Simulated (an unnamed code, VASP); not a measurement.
# SnPO in VASP and in the unnamed code

```
Sn P O
1.0
     3.28743    0.00000    0.00000
    -1.64371    2.84700    0.00000
     0.00000    0.00000    5.69128
Sn P O
1 1 1
Direct
  0.66667 0.33333 0.84719
  0.33333 0.66667 0.52179
  0.00000 0.00000 0.02961
```

Alike in both runs: functional PBE; dispersion D3(BJ); k mesh 18 × 18 × 8; occupations gaussian, width 0.1 eV; no spin polarisation.

The unnamed code relaxed the structure, and its values are those at the end. VASP's run is a single point on that final structure, the one shown.

|  | VASP | unnamed code |
| --- | --- | --- |
| version | VASP 6.6.1 | unnamed code |
| potentials or method | VASP PAW PBE potentials, release 64 (Sn_d, P, O), cutoff 520 eV | scalar-relativistic, plane waves, PAW |
| valence electrons in the cell | 25 | 25 |

The unnamed code gave:

```
gap on the k mesh at the Fermi level (eV) : none
pressure (GPa)                            : 0.0
rms of the force components (eV/Å)        : 0.001
```

Q: Which values does VASP return?

A: gap on the k mesh at the Fermi level (eV): none; pressure (GPa): 0.1; rms of the force components (eV/Å): 0.034.

A gap of «none» marks a metal or a gap that the smearing closes.

How long it took:

- unnamed code: 144 s of wall time on 1 thread of an Arm Neoverse V2, started by `dft run input.yaml --threads 1 --pin off --max-ram 2048MiB --backend cpu --events-out ev --progress --plain --runs-dir out`.

Each run was timed once on a host shared with other jobs, which can slow it. The unnamed code's time covers its whole relaxation, of 5 steps. The unnamed code was a development build. These times show the scale of the cost.
